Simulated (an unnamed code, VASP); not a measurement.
# Ga2O3: VASP beside the unnamed code

INCAR

```
SYSTEM = Ga2O3
PREC = Accurate
ENCUT = 520
EDIFF = 1E-7
ISMEAR = 0
SIGMA = 0.1
LREAL = .False.
LASPH = .True.
NELM = 60
ALGO = Normal
ISIF = 2
LWAVE = .False.
LCHARG = .False.
NBANDS = 55
```

The input KPOINTS:

```
regular mesh
0
Gamma
  6 6 4
  0 0 0
```

The input POSCAR:

```
Ga2O3
1.0
    6.1402367100     -1.5237836800      0.0000000000
    6.1402367100      1.5237836800      0.0000000000
   -1.3841308900      0.0000000000      5.6503488600
Ga O
4 6
Direct
    0.3411617000      0.3411617000      0.6852696600
    0.6588383000      0.6588383000      0.3147303400
    0.9095256000      0.9095256000      0.2052140000
    0.0904744000      0.0904744000      0.7947860000
    0.5035308700      0.5035308700      0.7433359100
    0.4964691300      0.4964691300      0.2566640900
    0.8266289400      0.8266289400      0.4367698400
    0.1733710600      0.1733710600      0.5632301600
    0.1645049800      0.1645049800      0.1091540800
    0.8354950200      0.8354950200      0.8908459200
```

Input for the unnamed code:

```yaml
crystal:
  lattice:
    - [6.14023671, -1.52378368, 0.0]
    - [6.14023671, 1.52378368, 0.0]
    - [-1.38413089, 0.0, 5.65034886]
  atoms:
    - { symbol: Ga, position: [0.3411617, 0.3411617, 0.68526966] }
    - { symbol: Ga, position: [0.6588383, 0.6588383, 0.31473034] }
    - { symbol: Ga, position: [0.9095256, 0.9095256, 0.205214] }
    - { symbol: Ga, position: [0.0904744, 0.0904744, 0.794786] }
    - { symbol: O, position: [0.50353087, 0.50353087, 0.74333591] }
    - { symbol: O, position: [0.49646913, 0.49646913, 0.25666409] }
    - { symbol: O, position: [0.82662894, 0.82662894, 0.43676984] }
    - { symbol: O, position: [0.17337106, 0.17337106, 0.56323016] }
    - { symbol: O, position: [0.16450498, 0.16450498, 0.10915408] }
    - { symbol: O, position: [0.83549502, 0.83549502, 0.89084592] }
basis:
  ecutwfc: 420
kpoints:
  mp_grid: { grid: [6, 6, 4] }
hamiltonian:
  xc: lda
scf:
  occupations: { method: gaussian, width: 0.1 }
output:
  forces: true
  stress: true
  eigenvalues: true
```

Alike in both runs: task single point; functional LDA; k mesh 6 × 6 × 4; occupations gaussian, width 0.1 eV; no spin polarisation.

```csv
,VASP,unnamed code
version,VASP 6.6.1,unnamed code
potentials or method,"VASP PAW LDA potentials, release 64 (Ga_d, O)","scalar-relativistic, plane waves, PAW"
plane-wave cutoff (eV),520,420
valence electrons in the cell,88,88
```

```csv
,VASP,unnamed code,unnamed code less VASP
gap on the k mesh at the Fermi level (eV),2.21,2.20,-0.009
least direct gap on the mesh (eV),2.23,2.22,-0.011
pressure (GPa),-4.9,-6.6,-1.65
"traceless stress, the component that is largest in VASP (GPa)",0.22,0.38,+0.160
rms of the force components (eV/Å),0.044,0.061,+0.0169
```

LDA's correlation is that of Perdew and Zunger in VASP and of Perdew and Wang (1992) in the unnamed code. Atom by atom the forces differ by 0.027 eV/Å (rms over components).

Cost of the runs:

|  | VASP | unnamed code |
| --- | --- | --- |
| wall time | not given | 14 s |
| run on | 1 core | 8 threads |
| processor | Intel Xeon Platinum 8259CL (Skylake/Cascade Lake) | Intel Xeon at 2.1 GHz (Emerald Rapids) |
| launch command | `mpirun -np 1 vasp_std > vasp.out` | `dft run input.yaml --threads 8 --pin off --max-ram 20480MiB --backend cpu --events-out ev --progress --plain --runs-dir out` |

Each run was timed once on a host shared with other jobs, which can slow it. A run may also have computed things that aren't shown. The unnamed code was a development build. These times show the scale of the cost.
